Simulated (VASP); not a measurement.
A run of VASP 6.6.1 is set up as follows.

INCAR

```
  PREC = Accurate
  ENCUT = 520
  EDIFF = 1E-6
  ISMEAR = -1
  SIGMA = 0.02
  LREAL = Auto
  LASPH = T
  NELM = 60
  ALGO = Normal
  ISIF = 2
  LWAVE = F
  LCHARG = F
  GGA = PE
  NBANDS = 46
```

Contents of KPOINTS:

```
regular mesh
0
Gamma
  1 1 1
```

The input POSCAR:

```
HF
1.0
    6.4792240000      0.0000000000      0.0000000000
    0.0000000000      6.4792240000      0.0000000000
    0.0000000000      0.0000000000      6.4792240000
F H
8 8
Direct
   -0.0099857637      0.2169395594      0.1552963750
    0.7951878188      0.5950403937      0.2999587605
    0.7071371510      1.0871363608      0.9630474267
    0.3867592786      0.7617887574      1.0993446129
    0.2406306681      0.8271052212      0.4398520564
    0.8509661033      0.7977035522      0.6247816096
    1.0395843700      0.3463532053      0.5574432988
    0.3266903567      0.9478141210      0.7835351888
   -0.0412086386      0.1717643965      0.2959613682
    0.8465828624      0.4531715526      0.2999433265
    0.6997442904      0.9523208335      0.9061270300
    0.3686398248      0.8470458808      0.9874484969
    0.3025979654      0.8305161235      0.2944334075
    0.8862635402      0.6734911465      0.5348480003
    1.0869974553      0.2662664541      0.6528713932
    0.2507090355      0.9095688002      0.6658667766
```

Potentials or basis: VASP PAW PBE potentials, release 64 (F, H).

The run is started by

```console
$ cat potpaw_PBE.64/F/POTCAR potpaw_PBE.64/H/POTCAR > POTCAR
$ mpirun -np 1 vasp_gam > vasp.out
```

(1) Predict the largest force.

(2) What does it give for the pressure?

Answers

(1) 5.987 eV/Å.

(2) 0.8 GPa.

Caveat: the k points lie up to 0.97 Å⁻¹ apart, too coarse for converged energies, forces and pressures.

The PBE single point behind this (16 atoms in its input) took 42 s of wall time on one MPI rank of Intel Xeon Platinum 8375C (Ice Lake). The host was shared with other jobs, which can slow a run.
